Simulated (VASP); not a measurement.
The system is SrB.

```xyz
2
Lattice="3.3676 0.0000 0.0000 0.0000 3.3676 0.0000 0.0000 0.0000 3.3676" Properties=species:S:1:pos:R:3 pbc="T T T"
Sr    1.6838    1.6838    1.6838
B     0.0000    0.0000    0.0000
```

The cell was generated, and may not be a known phase.

```yaml
Program: VASP 6.6.1
Task: relaxation of cell and atoms
Functional: PBE
Potentials_or_basis: VASP PAW PBE potentials, release 64 (Sr_sv, B)
Cutoff: 500 eV
k_mesh: 6 × 6 × 6
Occupations: gaussian, width 0.1 eV
Spin: no spin polarisation
```

At the start: pressure 7.1 GPa; volume 19.09 Å³/atom.

Question: Where does the relaxation end?

Answer: Over 3 steps the energy falls by 51.6 meV/atom and the volume is 21.71 Å³/atom (+13.7 %); space group Pm-3m (No. 221, to 0.1 Å) before and after.

Step by step:
| step | energy change (eV) | largest force (eV/Å) | pressure (GPa) | volume (Å³) |
| --- | --- | --- | --- | --- |
| 1 | 0.0000 | 0.0000 | 7.10 | 38.19 |
| 2 | -0.1029 | 0.0000 | 0.33 | 43.06 |
| 3 | -0.1032 | 0.0000 | -0.02 | 43.41 |

Final structure:
```xyz
2
Lattice="3.5146 0.0000 0.0000 0.0000 3.5146 0.0000 0.0000 0.0000 3.5146" Properties=species:S:1:pos:R:3 pbc="T T T"
Sr    1.7573    1.7573    1.7573
B     0.0000    0.0000    0.0000
```

Caveat: an odd number of electrons without spin polarisation forces a metal; a magnetic or distorted state may lie lower.

Cost: the PBE cell relaxation behind this (2 atoms in its input) took 23 s of wall time on one MPI rank of Intel Xeon 8481C. Launch command: `mpirun -np 1 vasp_std > vasp.out`. The host was shared with other jobs, which can slow a run.
